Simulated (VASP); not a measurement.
# ZnO in VASP: further runs, part 2 of 2

VASP 6.6.1.

## Step 4: Single point, PBE+D3(BJ)

The input, INCAR:

```
SYSTEM = ZnO
PREC     = Accurate       ! precision mode
ENCUT    = 520            ! plane-wave cutoff, eV
EDIFF    = 1E-6           ! SCF threshold, eV
ISMEAR   = 0              ! smearing method
SIGMA    = 0.02           ! smearing width, eV
LREAL    = .FALSE.        ! projectors in reciprocal space
LASPH    = .TRUE.         ! aspherical terms in the spheres
NELM     = 120            ! most SCF steps
ALGO     = Normal         ! electronic algorithm
ISIF     = 2              ! what is computed and relaxed
LWAVE    = .FALSE.        ! write WAVECAR
LCHARG   = .TRUE.         ! write CHGCAR
LDIPOL   = .TRUE.       
IDIPOL   = 3            
DIPOL    = 0.5 0.5 0.500
GGA      = PE             ! functional
IVDW     = 12             ! dispersion correction
LELF     = .TRUE.         ! ELF
LVHAR    = .TRUE.       
LVACPOTAV= .TRUE.       
NBANDS   = 16             ! bands
GGA_COMPAT= .FALSE.      
NELMDL   = -8
```

The input, KPOINTS:

```
Automatic mesh
0
G
  9 9 1
  0 0 0
```

The input, POSCAR:

```
ZnO
1.0
    3.1910000000      0.0000000000      0.0000000000
   -1.5955000000      2.7634870635      0.0000000000
    0.0000000000      0.0000000000     28.0000000000
Zn O
1 1
Direct
    0.3333333333      0.6666666667      0.5127500000
    0.6666666667      0.3333333333      0.4872500000
```

Run with:

```bash
$ cat potpaw_PBE.64/Zn/POTCAR potpaw_PBE.64/O/POTCAR > POTCAR
$ mpirun -np 1 vasp_std > vasp.out
```

It took 91 s on 1 thread of Intel Xeon 8481C, shared host; peak memory 0.36 GiB.

Results (log left out):

* Free energy: -7.8515 eV
* Largest force: 2.468 eV/Å
* Band gap on the k mesh: 0.93 eV
* Dispersion energy per atom: -0.085 eV

Forces on the atoms (eV/Å):
```
Zn   0.000  0.000 -2.468
O    0.000  0.000  2.468
```

Levels at points of the mesh, in eV from the valence-band top:
```tsv
k point	band 5	band 6	band 7	band 8	band 9	band 10	band 11	band 12	band 13	band 14
(0.00, 0.00, 0.00)	-4.94	-4.94	-3.02	0.00	0.00	0.93	3.49	4.00	4.89	5.87
```

## Step 5: Single point, PBE+D3(BJ)

The input, INCAR:

```
PREC     = Accurate       # precision mode
ENCUT    = 520            # plane-wave cutoff, eV
EDIFF    = 1E-6           # SCF threshold, eV
ISMEAR   = 0              # smearing method
SIGMA    = 0.02           # smearing width, eV
LREAL    = False          # projectors in reciprocal space
LASPH    = True           # aspherical terms in the spheres
NELM     = 120            # most SCF steps
ALGO     = Normal         # electronic algorithm
ISIF     = 2              # what is computed and relaxed
LWAVE    = False          # write WAVECAR
LCHARG   = False          # write CHGCAR
LDIPOL   = True         
IDIPOL   = 3            
DIPOL    = 0.5 0.5 0.500
GGA      = PE             # functional
IVDW     = 12             # dispersion correction
NBANDS   = 16             # bands
GGA_COMPAT= False        
NELMDL   = -8
```

The input, KPOINTS:

```
Automatic mesh
0
Gamma
  9 9 1
```

The input, POSCAR:

```
ZnO
1.0
    3.1910000000      0.0000000000      0.0000000000
   -1.5955000000      2.7634870635      0.0000000000
    0.0000000000      0.0000000000     28.0000000000
Zn O
1 1
Direct
    0.3333333333      0.6666666667      0.5153035714
    0.6666666667      0.3333333333      0.4846964286
```

Run with:

```bash
$ cat potpaw_PBE.64/Zn/POTCAR potpaw_PBE.64/O/POTCAR > POTCAR
$ mpirun -np 1 vasp_std > vasp.out
```

It took 77 s on 1 thread of Intel Xeon 8481C, shared host; peak memory 0.36 GiB.

Results (log left out):

- Free energy: -7.4470 eV
- Largest force: 3.185 eV/Å
- Band gap on the k mesh: 0.62 eV
- Dispersion energy per atom: -0.084 eV

Forces on the atoms (eV/Å):
```
Zn   0.000  0.000 -3.185
O    0.000  0.000  3.185
```

Levels at points of the mesh, in eV from the valence-band top:
| k point | band 7 | band 8 | band 9 | band 10 | band 11 | band 12 |
| --- | --- | --- | --- | --- | --- | --- |
| (0.00, 0.00, 0.00) | -3.27 | 0.00 | 0.00 | 0.62 | 3.29 | 3.82 |

Caveat: semilocal functionals underestimate gaps, and a narrow one can read as zero.

## Step 6: Single point, PBE+D3(BJ)

This run uses another cell than the first one.

The input, INCAR:

```
SYSTEM = ZnO
  ALGO = Normal
  DIPOL = 0.5 0.5 0.500
  EDIFF = 1E-6
  ENCUT = 520
  GGA = PE
  GGA_COMPAT = .FALSE.
  IDIPOL = 3
  ISIF = 2
  ISMEAR = 0
  IVDW = 12
  LASPH = .TRUE.
  LCHARG = .TRUE.
  LDIPOL = .TRUE.
  LELF = .TRUE.
  LREAL = .FALSE.
  LVACPOTAV = .TRUE.
  LVHAR = .TRUE.
  LWAVE = .FALSE.
  NBANDS = 16
  NELM = 120
  NELMDL = -8
  PREC = Accurate
  SIGMA = 0.02
```

The input, KPOINTS:

```
k-points
0
G
  9 9 1
  0 0 0
```

The input, POSCAR:

```
ZnO
1.0
    3.4020000000      0.0000000000      0.0000000000
   -1.7010000000      2.9462184237      0.0000000000
    0.0000000000      0.0000000000     28.0000000000
Zn O
1 1
Direct
    0.3333333333      0.6666666667      0.5051071429
    0.6666666667      0.3333333333      0.4948928571
```

Potentials or basis: VASP PAW PBE potentials, release 64 (Zn, O).

Run with:

```bash
$ cat potpaw_PBE.64/Zn/POTCAR potpaw_PBE.64/O/POTCAR > POTCAR
$ mpirun -np 1 vasp_std > vasp.out
```

OUTCAR:

```text
SYSTEM = ZnO
   EDIFF = 1E-6
   ENCUT = 520
   GGA = PE
   ISIF = 2
   ISMEAR = 0
   IVDW = 12
   LASPH = .TRUE.
   LREAL = .FALSE.
   NELM = 120
   NELMDL = -8
   PREC = Accurate
 IVDW          = 12

 ion  position               nearest neighbor table
   1  0.333  0.667  0.505-   2 1.98   2 1.98   2 1.98
   2  0.667  0.333  0.495-   1 1.98   1 1.98   1 1.98

  LATTYP: Found a hexagonal cell.
 ALAT       =     3.4020000000
 C/A-ratio  =     8.2304526749

  Lattice vectors:

 A1 = (   3.4020000000,   0.0000000000,   0.0000000000)
 A2 = (  -1.7010000000,   2.9462184237,   0.0000000000)
 A3 = (   0.0000000000,   0.0000000000,  28.0000000000)

Analysis of symmetry for initial positions (statically):
=====================================================================
 Subroutine PRICEL returns:
 Original cell was already a primitive cell.

 Routine SETGRP: Setting up the symmetry group for a
 hexagonal supercell.

 Subroutine GETGRP returns: Found  6 space group operations
 (whereof  6 operations were pure point group operations)
 out of a pool of 24 trial point group operations.

The static configuration has the point symmetry C_3v.

Analysis of symmetry for dynamics (positions and initial velocities):
=====================================================================
 Subroutine PRICEL returns:
 Original cell was already a primitive cell.

 Routine SETGRP: Setting up the symmetry group for a
 hexagonal supercell.

 Subroutine GETGRP returns: Found  6 space group operations
 (whereof  6 operations were pure point group operations)
 out of a pool of 24 trial point group operations.

The dynamic configuration has the point symmetry C_3v.

 Subroutine INISYM returns: Found  6 space group operations
 (whereof  6 operations are pure point group operations),
 and found     1 'primitive' translations

[... 104 lines left out ...]
  Thomas-Fermi vector in A             =   1.726145
   LORBIT       =      0    0 simple, 1 ext, 2 COOP (PROOUT), +10 PAW based schemes
   GGA     = PE    functional components
   LHFCALC =     F    Hartree Fock is set to
   AEXX    =    0.0000 exact exchange contribution
   IVDW    =    12    specifies the selected vdW correction
   LEPSILON=     F    determine dielectric tensor
   LRPA    =     F    only Hartree local field effects (RPA)
 non-spin polarized calculation
 Gauss-broadening in eV      SIGMA  =   0.02
  energy-cutoff  :      520.00
  volume of cell :      280.64
 maximum number of plane-waves:      7595
 NGX is ok and might be reduce to    28
   NGX = 13   NGY = 13   NGZ =105

 dipolmoment           0.000000      0.000000      0.000000 electrons x Angstroem

 number of electron      18.0000003 magnetization

 dipolmoment           0.000000      0.000000     -0.092571 electrons x Angstroem

 Free energy of the ion-electron system (eV)
  ---------------------------------------------------
  ext. energy  EPLUGINS =         0.00000000
  ---------------------------------------------------
  free energy    TOTEN  =        -8.24743227 eV

  energy without entropy =       -8.24743227  energy(sigma->0) =       -8.24743227

 E-fermi :  -5.0362     XC(G=0):  -1.4424

 val. band max:       -5.1256350540   @ k =   0.0000   0.0000   0.0000
 cond. band min:      -3.5850191430   @ k =   0.0000   0.0000   0.0000
 fundamental gap:      1.5406159110
 Fermi energy:        -5.0361889097

 k-point     1 :       0.0000    0.0000    0.0000
  band No.  band energies     occupation
      1     -21.7233      2.00000
      2     -10.6186      2.00000
      3     -10.6186      2.00000
      4      -9.8411      2.00000
      5      -9.7306      2.00000
      6      -9.7306      2.00000
[... 205 lines left out ...]
      3     -10.0217      2.00000
      4      -9.9993      2.00000
      5      -9.6848      2.00000
      6      -9.2191      2.00000
[... 8 lines left out ...]
     15       5.4286      0.00000
     16       5.5916      0.00000

------------------------ aborting loop because EDIFF is reached ----------------------------------------

 Edisp (eV)   -0.15018

 E8    (eV) :    -0.0606

  FORCE on cell =-STRESS in cart. coord.  units (eV):
  Direction    XX          YY          ZZ          XY          YZ          ZX
  --------------------------------------------------------------------------------------
  -------------------------------------------------------------------------------------
  Total      -2.94115    -2.94115    -0.31101     0.00000     0.00000     0.00000
  in kB     -16.79079   -16.79079    -1.77554     0.00000     0.00000     0.00000
  external pressure =      -11.79 kB  Pullay stress =        0.00 kB

 VOLUME and BASIS-vectors are now :
 -----------------------------------------------------------------------------
  energy-cutoff  :      520.00
  volume of cell :      280.64
      direct lattice vectors                 reciprocal lattice vectors
     3.402000000  0.000000000  0.000000000     0.293944738  0.169709074  0.000000000
    -1.701000000  2.946218424  0.000000000     0.000000000  0.339418148  0.000000000
     0.000000000  0.000000000 28.000000000     0.000000000  0.000000000  0.035714286

 POSITION                                       TOTAL-FORCE (eV/Angst)
 -----------------------------------------------------------------------------------
     -0.00000      1.96415     14.14300        -0.000000      0.000000     -1.022111
      1.70100      0.98207     13.85700         0.000000      0.000000      1.022111
 -----------------------------------------------------------------------------------
    total drift:                               -0.000002      0.000001     -0.002033

  FREE ENERGIE OF THE ION-ELECTRON SYSTEM (eV)
  ---------------------------------------------------
  free  energy   TOTEN  =        -8.3976134785 eV

  energy  without entropy=       -8.3976134785  energy(sigma->0) =       -8.39761348

 vacuum level on the upper side and lower side of the slab        -0.286         1.386
```

OSZICAR:

```text
N       E                     dE             d eps       ncg     rms          rms(c)
DAV:   1     0.116662386781E+03    0.11666E+03   -0.65414E+03   384   0.816E+02
DAV:   2     0.807309347193E+01   -0.10859E+03   -0.99600E+02   576   0.186E+02
DAV:   3    -0.100618895255E+02   -0.18135E+02   -0.18017E+02   408   0.811E+01
[... 18 lines left out ...]
DAV:  22    -0.824741531660E+01   -0.35104E-04   -0.26970E-06   336   0.766E-03    0.108E-03
DAV:  23    -0.824742352731E+01   -0.82107E-05   -0.31274E-07   368   0.626E-03    0.349E-04
DAV:  24    -0.824742997839E+01   -0.64511E-05   -0.21990E-07   344   0.354E-03    0.400E-04
DAV:  25    -0.824743150001E+01   -0.15216E-05   -0.51416E-08   352   0.354E-03    0.160E-04
DAV:  26    -0.824743226559E+01   -0.76558E-06   -0.18005E-08   328   0.793E-04
   1 F= -.83976135E+01 E0= -.83976135E+01  d E =-.573335E-12
```

stdout:

```text
POSCAR found type information on POSCAR ZnO
 POSCAR found :  2 types and       2 ions
 scaLAPACK will be used
 LDA part: xc-table for (Slater+PW92), standard interpolation
 POSCAR, INCAR and KPOINTS ok, starting setup
 FFT: planning ... GRIDC
 FFT: planning ... GRID_SOFT
 FFT: planning ... GRID
 WAVECAR not read
 entering main loop
 -----------------------------------------------------------------------------
|                                                                             |
|           W    W    AA    RRRRR   N    N  II  N    N   GGGG   !!!           |
|           W    W   A  A   R    R  NN   N  II  NN   N  G    G  !!!           |
|           W    W  A    A  R    R  N N  N  II  N N  N  G       !!!           |
|           W WW W  AAAAAA  RRRRR   N  N N  II  N  N N  G  GGG   !            |
|           WW  WW  A    A  R   R   N   NN  II  N   NN  G    G                |
|           W    W  A    A  R    R  N    N  II  N    N   GGGG   !!!           |
|                                                                             |
|     Did not find any points to average over, which means that no vacuum     |
|     field-free region was found. Please increase the size of  your cell     |
|     in the dimension of the dipole correction to obtain accurate            |
|     workfunction values.                                                    |
|                                                                             |
 -----------------------------------------------------------------------------
```

Wall time 1.8 min (1 thread of Intel Xeon 8481C, shared host); peak memory 0.41 GiB.

What came out:

```yaml
Free_energy: -8.3976 eV
Largest_force: 1.022 eV/Å
Band_gap_on_the_k_mesh: 1.54 eV
Dispersion_energy_per_atom: -0.075 eV
```

Forces in eV/Å, atoms in the order of the input:
```
Zn   0.000  0.000 -1.022
O    0.000  0.000  1.022
```

## Step 7: Single point, PBE+D3(BJ)

This run uses another cell than the first one.

The input, INCAR:

```
PREC = Accurate
ENCUT = 520
EDIFF = 1E-6
ISMEAR = 0
SIGMA = 0.02
LREAL = F
LASPH = T
NELM = 120
ALGO = Normal
ISIF = 2
LWAVE = F
LCHARG = F
LDIPOL = T
IDIPOL = 3
DIPOL = 0.5 0.5 0.500
GGA = PE
IVDW = 12
NBANDS = 16
GGA_COMPAT = F
NELMDL = -8
```

The input, KPOINTS:

```
regular mesh
0
Gamma
  9 9 1
```

The input, POSCAR:

```
ZnO
1.0
    3.3600000000      0.0000000000      0.0000000000
   -1.6800000000      2.9098453567      0.0000000000
    0.0000000000      0.0000000000     28.0000000000
Zn O
1 1
Direct
    0.3333333333      0.6666666667      0.5076607143
    0.6666666667      0.3333333333      0.4923392857
```

Run with:

```bash
$ cat potpaw_PBE.64/Zn/POTCAR potpaw_PBE.64/O/POTCAR > POTCAR
$ mpirun -np 1 vasp_std > vasp.out
```

It took 2.3 min on 1 thread of Intel Xeon 8481C, shared host; peak memory 0.4 GiB.

It converged, with:

```yaml
Free_energy: -8.2804 eV
Largest_force: 1.551 eV/Å
Band_gap_on_the_k_mesh: 1.47 eV
Dispersion_energy_per_atom: -0.077 eV
```

Forces in eV/Å, atoms in the order of the input:
```
Zn   0.000  0.000 -1.551
O    0.000  0.000  1.551
```

Levels at points of the mesh, in eV from the valence-band top:
```csv
k point,band 7,band 8,band 9,band 10,band 11,band 12
"(0.00, 0.00, 0.00)",-2.14,0.00,0.00,1.47,4.17,4.72
```

## Step 8: Overview

```csv
cell,gap on the mesh (eV),largest force (eV/Å)
"a = 3.191, b = 3.191, c = 28.000 Å, angles 90.0, 90.0, 120.0°, 2 atoms, atomic positions A",1.61,0.28
"a = 3.402, b = 3.402, c = 28.000 Å, angles 90.0, 90.0, 120.0°, 2 atoms, atomic positions B",0.58,3.92
"a = 3.191, b = 3.191, c = 28.000 Å, angles 90.0, 90.0, 120.0°, 2 atoms, atomic positions C",0.93,2.47
"a = 3.191, b = 3.191, c = 28.000 Å, angles 90.0, 90.0, 120.0°, 2 atoms, atomic positions D",0.62,3.19
"a = 3.402, b = 3.402, c = 28.000 Å, angles 90.0, 90.0, 120.0°, 2 atoms, atomic positions E",1.54,1.02
"a = 3.360, b = 3.360, c = 28.000 Å, angles 90.0, 90.0, 120.0°, 2 atoms, atomic positions F",1.47,1.55
```

Alike in all rows: task single point; level PBE+D3(BJ); potentials or basis VASP PAW PBE potentials, release 64 (Zn, O); no spin polarisation; k mesh 9 × 9 × 1; cutoff (eV) 520; smearing gaussian 0.02 eV.

Caveats: semilocal functionals underestimate gaps, and a narrow one can read as zero (at least some runs).

Absolute energies hang on the potentials; compare differences alone.
